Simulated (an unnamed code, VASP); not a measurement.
# One calculation of Co, two programs

```
Co
1.0
     2.64109    0.00000    0.00000
    -1.32055    2.28725    0.00000
     0.00000    0.00000    8.57892
Co
4
Direct
  0.00000 0.00000 0.00000
  0.33333 0.66667 0.25000
  0.00000 0.00000 0.50000
  0.66667 0.33333 0.75000
```

Change from the starting cell: equal strain along all axes, cell held, atoms relaxed: +6.0 %.

Alike in both runs: task single point; functional PBE; k mesh 24 × 24 × 8; occupations gaussian, width 0.1 eV; collinear spin.

|  | VASP | unnamed code |
| --- | --- | --- |
| version | VASP 6.6.1 | unnamed code |
| potentials or method | VASP PAW PBE potentials, release 64 (Co) | scalar-relativistic, plane waves, PAW |
| plane-wave cutoff (eV) | 520 | 420 |
| valence electrons in the cell | 36 | 68 |

```csv
,VASP,unnamed code,unnamed code less VASP
gap on the k mesh at the Fermi level (eV),none,none,-
pressure (GPa),-24.2,-24.3,-0.07
"traceless stress, the component that is largest in VASP (GPa)",-0.05,0.02,+0.071
net moment per atom (μB),1.76,1.77,+0.013
size of the moment on the site where the two differ most (μB),1.80,1.85,+0.052
```

Site moments also hang on the region over which each program counts them. A gap of «none» marks a metal or a gap that the smearing closes. VASP's potentials hold 36 valence electrons a cell and the unnamed code's 68, so a difference there can come from the potentials and not from the codes.

Cost of the runs:

|  | VASP | unnamed code |
| --- | --- | --- |
| wall time | not given | 64 s |
| run on | 4 cores (one MPI rank each) | 1 thread |
| processor | virtual AMD Turin | Intel Xeon 6975P-C (Granite Rapids) |
| launch command | `mpirun -np 4 vasp_std > vasp.out` | `dft run input.yaml --threads 1 --pin off --max-ram 2560MiB --backend cpu --events-out ev --progress --plain --runs-dir out` |

Each time is that of a single run on a host shared with other jobs, which can slow it. A run may also have computed things that aren't shown. The unnamed code was a development build.
